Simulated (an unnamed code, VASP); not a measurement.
**Au: VASP beside the unnamed code**

Contents of POSCAR:

```
Au
1.0
   14.0000000000      0.0000000000      0.0000000000
    0.0000000000     14.4000000000      0.0000000000
    0.0000000000      0.0000000000     14.8000000000
Au
1
Direct
    0.5000000000      0.5000000000      0.5000000000
```

Contents of INCAR.step1:

```
  ALGO = Normal
  EDIFF = 1E-5
  ENCUT = 500
  GGA = PE
  GGA_COMPAT = False
  ISMEAR = -1
  ISPIN = 2
  ISYM = 0
  LASPH = True
  LCHARG = False
  LMAXMIX = 4
  LREAL = False
  LWAVE = True
  MAGMOM = 1
  NBANDS = 16
  NELM = 200
  PREC = Accurate
  SIGMA = 0.01
```

File INCAR.step2:

```
  ALGO = Normal
  EDIFF = 1E-6
  ENCUT = 500
  GGA_COMPAT = False
  ISIF = 2
  ISMEAR = -1
  ISPIN = 2
  ISTART = 1
  ISYM = 0
  LASPH = True
  LCHARG = False
  LMAXMIX = 4
  LMIXTAU = True
  LORBIT = 11
  LREAL = False
  LWAVE = False
  MAGMOM = 1
  METAGGA = R2SCAN
  NBANDS = 16
  NELM = 200
  PREC = Accurate
  SIGMA = 0.01
```

KPOINTS

```
k-points
0
Gamma
  1 1 1
```

Input for the unnamed code:

```yaml
crystal:
  lattice:
    - [14.0, 0.0, 0.0]
    - [0.0, 14.4, 0.0]
    - [0.0, 0.0, 14.8]
  atoms:
    - { symbol: Au, position: [0.5, 0.5, 0.5], spin: 1.0 }
  symmetry: { detect: false, time_reversal: true }
hamiltonian:
  xc: r2scan
  pseudopotentials:
    kind: paw
    paw:
      Au: "pseudopotentials/Au.paw"
basis:
  ecutwfc: 500
  fft_grid_basis: typed
kpoints:
  mp_grid: { grid: [1, 1, 1], shift: [0, 0, 0] }
magnetization:
  spin_polarized: true
scf:
  occupations: { method: fermi_dirac, width: 0.01 }
```

Alike in both runs: task single point; functional r2SCAN; k mesh 1 × 1 × 1; occupations fermi-dirac, width 0.01 eV; collinear spin.

```csv
,VASP,unnamed code
version,VASP 6.6.1,unnamed code
potentials or method,"VASP PAW PBE potentials, release 64 (Au)","plane waves (500 eV) with PAW, scalar-relativistic"
plane-wave cutoff (eV),500,500
valence electrons in the cell,11,19
```

The unnamed code gave:

```
gap on the k mesh at the Fermi level (eV)                     : 1.39
net moment per atom (μB)                                      : 1.00
size of the moment on the site where the two differ most (μB) : 1.00
```

**Question.** Which values does VASP return?

**Answer.** gap on the k mesh at the Fermi level (eV): 1.38; net moment per atom (μB): 1.00; size of the moment on the site where the two differ most (μB): 0.43.

VASP's potentials were made for PBE, not for r2SCAN. Site moments also hang on the region over which each program counts them. VASP's potentials hold 11 valence electrons a cell and the unnamed code's 19, so a difference there can come from the potentials and not from the codes. The unnamed code's warnings: stability check not made.

Spin-orbit coupling is off throughout.

Run times:

|  | VASP | unnamed code |
| --- | --- | --- |
| wall time | not given | 5.8 min |
| run on | 8 cores (one MPI rank each) | 4 threads |
| processor | AMD EPYC 9R45 (Zen 5) | Arm Neoverse V2 |
| launch command | `mpirun -np 8 vasp_gam > vasp.out` | `dft run input.yaml --threads 4 --pin off --max-ram 8192MiB --backend cpu --events-out ev --progress --plain --runs-dir out` |

Each run was timed once on a host shared with other jobs, which can slow it. A time includes anything else that the run computed. The unnamed code was a development build.
